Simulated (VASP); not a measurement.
The system is CdSe.

```
Cd Se
1.0
     0.00000    3.05000    3.05000
     3.05000    0.00000    3.05000
     3.05000    3.05000    0.00000
Cd Se
1 1
Direct
  0.00000 0.00000 0.00000
  0.25000 0.25000 0.25000
```

- Program: VASP 6.6.1
- Task: relaxation of cell and atoms
- Functional: r2SCAN
- Potentials or basis: VASP PAW PBE potentials, release 64 (Cd, Se)
- Cutoff: 550 eV
- k mesh: 8 × 8 × 8
- Occupations: gaussian, width 0.02 eV
- Spin: no spin polarisation

At the start: pressure 1.1 GPa; volume 28.37 Å³/atom.

Task: Where does the relaxation end?

Result: Over 3 steps the energy falls by 2.0 meV/atom and the volume is 28.97 Å³/atom (+2.1 %); space group F-43m (No. 216, to 0.1 Å) before and after.

The path:
```tsv
step	energy change (eV)	largest force (eV/Å)	pressure (GPa)	volume (Å³)
1	0.0000	0.0000	1.12	56.75
2	-0.0035	0.0000	-0.39	58.39
3	-0.0041	0.0000	0.00	57.93
```

Final structure:
```xyz
2
Lattice="0.0000 3.0711 3.0711 3.0711 0.0000 3.0711 3.0711 3.0711 0.0000" Properties=species:S:1:pos:R:3 pbc="T T T"
Cd    0.0000    0.0000    0.0000
Se    1.5356    1.5356    1.5356
```

Caveat: the PAW data sets were made with another functional, which shifts forces and pressure a little.

Cost: the r2SCAN cell relaxation behind this (2 atoms in its input) took 4.6 min (wall time) on one MPI rank of Intel Xeon 8481C. Command: `mpirun -np 1 vasp_std > vasp.out`. The host was shared, so the time is rough.
